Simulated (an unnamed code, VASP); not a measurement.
**One calculation of Sc, two programs**

```
CELL_PARAMETERS angstrom
0.00000 2.08886 2.27050
2.08886 0.00000 2.27050
2.08886 2.08886 0.00000
ATOMIC_POSITIONS crystal
Sc 0.00000 0.00000 0.00000
```

Change from the starting cell: strain -0.080 along x and y, +0.000 along z, atoms carried along.

Alike in both runs: task single point; functional r2SCAN; k mesh 18 × 18 × 18; occupations gaussian, width 0.15 eV; no spin polarisation.

```csv
,VASP,unnamed code
version,VASP 6.6.1,unnamed code
potentials or method,"VASP PAW PBE potentials, release 64 (Sc_sv)","scalar-relativistic, plane waves, PAW"
plane-wave cutoff (eV),520,500
valence electrons in the cell,11,11
```

|  | VASP | unnamed code | unnamed code less VASP |
| --- | --- | --- | --- |
| gap on the k mesh at the Fermi level (eV) | none | none | - |
| pressure (GPa) | 17.5 | 17.1 | -0.33 |
| traceless stress, the component that is largest in VASP (GPa) | -0.51 | -0.48 | +0.030 |

VASP's potentials were made for PBE, not for r2SCAN. A gap of «none» marks a metal or a gap that the smearing closes. With one functional, cell and mesh, what is left measures potentials, basis and numerics.

Time and hardware:

|  | VASP | unnamed code |
| --- | --- | --- |
| wall time | not given | 11 s |
| run on | 1 core | 1 thread |
| processor | Intel Xeon 8259CL | Arm Neoverse V1 |
| launch command | `mpirun -np 1 vasp_std > vasp.out` | `dft run input.yaml --threads 1 --pin off --max-ram 2560MiB --backend cpu --events-out ev --progress --plain --runs-dir out` |

Each time is that of a single run on a shared host, so it is rough. A run may also have computed things that aren't shown. The unnamed code was a development build.
